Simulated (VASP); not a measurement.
# RaCl2 (R-3m) in VASP: single point with PBEsol

Aim: the single point of RaCl2 with PBEsol.

Everything below comes from runs of VASP 6.6.1. Logs are shortened: lines on timing, memory, paths and dates and some standing lists are left out, and cuts for length are marked.

### 1 The cell of the first run

The structure is trigonal, space group R-3m (No. 166). The conventional cell has a = 4.917 Å, b = 4.917 Å, c = 22.794 Å, α = 90.00°, β = 90.00°, γ = 120.00°. Ra (site symmetry -3m) has 6 Cl at 3.13 Å within 4.1 Å. Cl (site symmetry 3m) has 3 Ra at 3.13 Å and 3 Cl at 3.89 Å within 4.1 Å.

### 2 Single point, PBEsol

Input file POSCAR:

```
RaCl2
1.0
    2.4585280437      1.4194318280      7.5980504561
   -2.4585280437      1.4194318280      7.5980504561
    0.0000000000     -2.8388636556      7.5980504562
Ra Cl
1 2
Direct
    0.0000000000      0.0000000000      0.0000000000
    0.2750054653      0.2750054653      0.2750054653
    0.7249945347      0.7249945347      0.7249945347
```

Input file INCAR.step1:

```
SYSTEM = RaCl2
PREC     = Accurate       ! precision mode
ENCUT    = 520            ! plane-wave cutoff, eV
EDIFF    = 1E-6           ! SCF threshold, eV
ISMEAR   = 0              ! smearing method
SIGMA    = 0.05           ! smearing width, eV
LREAL    = .FALSE.        ! projectors in reciprocal space
LASPH    = .TRUE.         ! aspherical terms in the spheres
NELM     = 100            ! most SCF steps
ALGO     = Fast           ! electronic algorithm
ISIF     = 2              ! what is computed and relaxed
LWAVE    = .FALSE.        ! write WAVECAR
LCHARG   = .TRUE.         ! write CHGCAR
GGA      = PS             ! functional
NBANDS   = 19             ! bands
```

Input file KPOINTS.step1:

```
regular mesh
0
G
  6 6 6
  0 0 0
```

Input file INCAR.step2:

```
SYSTEM = RaCl2
PREC     = Accurate       ! precision mode
ENCUT    = 520            ! plane-wave cutoff, eV
EDIFF    = 1E-6           ! SCF threshold, eV
ISMEAR   = -5             ! smearing method
SIGMA    = 0.05           ! smearing width, eV
LREAL    = .FALSE.        ! projectors in reciprocal space
LASPH    = .TRUE.         ! aspherical terms in the spheres
NELM     = 100            ! most SCF steps
ALGO     = Fast           ! electronic algorithm
ISIF     = 2              ! what is computed and relaxed
LWAVE    = .FALSE.        ! write WAVECAR
LCHARG   = .FALSE.        ! write CHGCAR
GGA      = PS             ! functional
LORBIT   = 11             ! projections on sites
NBANDS   = 19             ! bands
NEDOS    = 1001           ! points of the DOS
ICHARG   = 11             ! starting density
```

Input file KPOINTS.step2:

```
regular mesh
0
G
  9 9 9
  0 0 0
```

Potentials or basis: VASP PAW PBE potentials, release 64 (Ra_sv, Cl).

Launch:

```console
cat potpaw_PBE.64/Ra_sv/POTCAR potpaw_PBE.64/Cl/POTCAR > POTCAR
cp INCAR.step1 INCAR
cp KPOINTS.step1 KPOINTS
mpirun -np 1 vasp_std > vasp.out
cp INCAR.step2 INCAR
cp KPOINTS.step2 KPOINTS
mpirun -np 1 vasp_std > vasp.out
```

OUTCAR:

```text
SYSTEM = RaCl2
   PREC = Accurate
   ENCUT = 520
   EDIFF = 1E-6
   ISMEAR = -5
   LREAL = .FALSE.
   LASPH = .TRUE.
   NELM = 100
   ISIF = 2
   GGA = PS
   LORBIT = 11
   ICHARG = 11

 ion  position               nearest neighbor table
   1  0.000  0.000  0.000-   3 3.13   3 3.13   2 3.13   2 3.13   3 3.13   2 3.13
   2  0.275  0.275  0.275-   1 3.13   1 3.13   1 3.13
   3  0.725  0.725  0.725-   1 3.13   1 3.13   1 3.13

  LATTYP: Found a trigonal (rhomboedric) cell.
 ALAT       =     8.1110737630
 COS(alpha) =     0.8162515743

  Lattice vectors:

 A1 = (   2.4585280437,   1.4194318280,   7.5980504561)
 A2 = (  -2.4585280437,   1.4194318280,   7.5980504561)
 A3 = (   0.0000000000,  -2.8388636556,   7.5980504562)

Analysis of symmetry for initial positions (statically):
=====================================================================
 Subroutine PRICEL returns:
 Original cell was already a primitive cell.

 Routine SETGRP: Setting up the symmetry group for a
 trigonal (rhombohedral) supercell.

 Subroutine GETGRP returns: Found 12 space group operations
 (whereof 12 operations were pure point group operations)
 out of a pool of 12 trial point group operations.

The static configuration has the point symmetry D_3d.

Analysis of symmetry for dynamics (positions and initial velocities):
=====================================================================
 Subroutine PRICEL returns:
 Original cell was already a primitive cell.

 Routine SETGRP: Setting up the symmetry group for a
 trigonal (rhombohedral) supercell.

 Subroutine GETGRP returns: Found 12 space group operations
 (whereof 12 operations were pure point group operations)
 out of a pool of 12 trial point group operations.

The dynamic configuration has the point symmetry D_3d.

 Subroutine INISYM returns: Found 12 space group operations
 (whereof 12 operations are pure point group operations),
 and found     1 'primitive' translations

----------------------------------------------------------------------------------------

                                     Primitive cell

  volume of cell :     159.0901

[... 90 lines left out ...]
   ENCUT  =  520.0 eV  38.22 Ry    6.18 a.u.  15.08 15.08 15.08*2*pi/ulx,y,z
   NELM   =    100;   NELMIN=  2; NELMDL=  0     # of ELM steps
   EDIFF  = 0.1E-05   stopping-criterion for ELM
   LREAL  =      F    real-space projection
   EDIFFG = 0.1E-04   stopping-criterion for IOM
   NSW    =      0    number of steps for IOM
   IBRION =     -1    ionic relax: 0-MD 1-quasi-New 2-CG
   NFREE  =      0    steps in history (QN), initial steepest desc. (CG)
   ISIF   =      2    stress and relaxation
   ISYM   =      2    0-nonsym 1-usesym 2-fastsym
   POTIM  = 0.5000    time-step for ionic-motion
   TEBEG  =    0.0;   TEEND  =   0.0 temperature during run
   PSTRESS=    0.0 pullay stress
   NELECT =      24.0000    total number of electrons
   NUPDOWN=      -1.0000    fix difference up-down
   EMIN   =  10.00;   EMAX   =-10.00  energy-range for DOS
   EFERMI =   0.00;   METHOD = LEGACY
   ISMEAR =    -5;   SIGMA  =   0.05  broadening in eV -4-tet -1-fermi 0-gaus
   EFERMI_NEDOS =   21; number of points for ismear=-14 and -15
   IALGO  =     68    algorithm
   IMIX   =      4    mixing-type and parameters
     AMIX     =   0.40;   BMIX     =  1.00
     AMIX_MAG =   1.60;   BMIX_MAG =  1.00
  volume/ion in A,a.u.               =      53.03       357.86
  Fermi-wavevector in a.u.,A,eV,Ry     =   0.871494  1.646884 10.333640  0.759501
  Thomas-Fermi vector in A             =   1.990609
   LORBIT       =     11    0 simple, 1 ext, 2 COOP (PROOUT), +10 PAW based schemes
   GGA     = PS    functional components
   LHFCALC =     F    Hartree Fock is set to
   AEXX    =    0.0000 exact exchange contribution
   IVDW    =     0    specifies the selected vdW correction
   LEPSILON=     F    determine dielectric tensor
   LRPA    =     F    only Hartree local field effects (RPA)
 non-spin polarized calculation
 RMM-DIIS sequential band-by-band and
 Fermi weights with tetrahedron method with Bloechl corrections
  energy-cutoff  :      520.00
  volume of cell :      159.09
 maximum number of plane-waves:      4309

 number of electron      24.0000002 magnetization

 Free energy of the ion-electron system (eV)
  ---------------------------------------------------
  ext. energy  EPLUGINS =         0.00000000
  ---------------------------------------------------
  free energy    TOTEN  =       -12.67256163 eV

  energy without entropy =      -12.67256163  energy(sigma->0) =      -12.67256163

 E-fermi :  -2.6998     XC(G=0):  -6.0398

 val. band max:       -2.7283278701   @ k =  -0.1111   0.2222   0.1111
 cond. band min:       2.3766219179   @ k =   0.0000   0.0000   0.0000
 fundamental gap:      5.1049497880
 Fermi energy:        -2.6998299306

 k-point     1 :       0.0000    0.0000    0.0000
  band No.  band energies     occupation
      1     -29.3401      2.00000
      2     -14.9273      2.00000
      3     -14.9025      2.00000
      4     -11.0683      2.00000
      5     -11.0683      2.00000
      6     -10.9068      2.00000
[... 505 lines left out ...]
      6     -10.7393      2.00000
[... 11 lines left out ...]
     18       6.0820      0.00000
     19       6.8553      0.00000

 [... further k-points ...]
[... 5 lines left out ...]
  --------------------------------------------------------------------------------------
  -------------------------------------------------------------------------------------
  Total       -0.1485901     -0.1485901     -0.0941502     -0.0000000      0.0000000      0.0000000
  in kB       -1.4964327     -1.4964327     -0.9481750     -0.0000000      0.0000000      0.0000000
  external PRESSURE =      -1.3136801 kB  Pullay stress =       0.0000000 kB

 VOLUME and BASIS-vectors are now :
 -----------------------------------------------------------------------------
  energy-cutoff  :      520.00
  volume of cell :      159.09
      direct lattice vectors                 reciprocal lattice vectors
     2.458528044  1.419431828  7.598050456     0.203373722  0.117417873  0.043870903
    -2.458528044  1.419431828  7.598050456    -0.203373722  0.117417873  0.043870903
     0.000000000 -2.838863656  7.598050456     0.000000000 -0.234835747  0.043870903

 POSITION                                       TOTAL-FORCE (eV/Angst)
 -----------------------------------------------------------------------------------
      0.00000      0.00000      0.00000        -0.000000     -0.000000     -0.000000
      0.00000      0.00000      6.26852         0.000000     -0.000000     -0.008069
      0.00000      0.00000     16.52564         0.000000      0.000000      0.008069
 -----------------------------------------------------------------------------------
    total drift:                               -0.000000     -0.000000      0.000000

  FREE ENERGIE OF THE ION-ELECTRON SYSTEM (eV)
  ---------------------------------------------------
  free  energy   TOTEN  =       -12.6725616334 eV

  energy  without entropy=      -12.6725616334  energy(sigma->0) =      -12.67256163

 total charge

# of ion       s       p       d       f       tot
--------------------------------------------------
    1        1.967   5.284   0.151   0.043   7.445
    2        1.583   3.538   0.000   0.000   5.121
    3        1.583   3.538   0.000   0.000   5.121
--------------------------------------------------
tot          5.133  12.359   0.151   0.043  17.686
```

OSZICAR.step1:

```text
N       E                     dE             d eps       ncg     rms          rms(c)
DAV:   1     0.201507209887E+03    0.20151E+03   -0.91231E+03  1216   0.102E+03
DAV:   2     0.117266138966E+02   -0.18978E+03   -0.18312E+03  1803   0.217E+02
DAV:   3    -0.125672142440E+02   -0.24294E+02   -0.24232E+02  1464   0.859E+01
[... 13 lines left out ...]
RMM:  17    -0.126727071077E+02   -0.31059E-04   -0.19672E-05  1668   0.255E-02    0.508E-01
RMM:  18    -0.126726550251E+02    0.52083E-04   -0.14322E-05  1644   0.210E-02    0.362E-01
RMM:  19    -0.126726066907E+02    0.48334E-04   -0.91591E-05  1880   0.475E-02    0.110E-01
RMM:  20    -0.126726035099E+02    0.31808E-05   -0.93110E-06  1672   0.204E-02    0.462E-02
RMM:  21    -0.126726031209E+02    0.38898E-06   -0.38285E-06  1464   0.119E-02
   1 F= -.12672603E+02 E0= -.12672603E+02  d E =-.528586E-11
```

It took 9 min on 1 thread of AMD EPYC 9R45 (Zen 5), shared host; peak memory 0.63 GiB.

Results:

| Quantity | Value |
| --- | --- |
| Valence electrons inside the program's atomic spheres | Ra 7.45; Cl 5.12 |

Caveat: the PAW data sets were made with another functional, which shifts forces and pressure a little; spin-orbit coupling is left out, which moves the levels of the heavy elements.
